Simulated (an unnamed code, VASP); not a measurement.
**Te2W: VASP beside the unnamed code**

```
W Te
1.0
     3.56037    0.00000    0.00000
    -1.78019    3.08337    0.00000
     0.00000    0.00000   31.69871
W Te
1 2
Direct
  0.33333 0.66667 0.28392
  0.66667 0.33333 0.34048
  0.66667 0.33333 0.22737
```

Alike in both runs: task single point; functional r2SCAN0; k mesh 6 × 6 × 1; no spin polarisation.

|  | VASP | unnamed code |
| --- | --- | --- |
| version | VASP 6.6.1 | unnamed code |
| potentials or method | VASP PAW PBE potentials, release 64 (W_sv, Te) | plane waves, PAW |
| plane-wave cutoff (eV) | 440 | 500 |
| occupations | gaussian, width 0.01 eV | fixed |
| valence electrons in the cell | 26 | 46 |

The unnamed code gave:

- gap on the k mesh at the Fermi level (eV): 2.10
- rms of the force components (eV/Å): 0.174

Question: Which values does VASP return?

Answer: gap on the k mesh at the Fermi level (eV): 2.13; rms of the force components (eV/Å): 0.201.

VASP's potentials were made for PBE, not for r2SCAN0. Atom by atom the forces differ by 0.027 eV/Å (rms over components). VASP's potentials hold 26 valence electrons a cell and the unnamed code's 46, so a difference there can come from the potentials and not from the codes. The unnamed code's warnings: stress exchange threshold loose, stress scf threshold loose.

Spin-orbit coupling is off throughout.

Time and hardware:

- unnamed code: 37 s of wall time on 1 NVIDIA H100 GPU, with 2 threads of an AMD EPYC 7R13 (Zen 3).

Each run was timed once on a shared host, so it is rough. A time includes anything else that the run computed. The unnamed code was a development build.
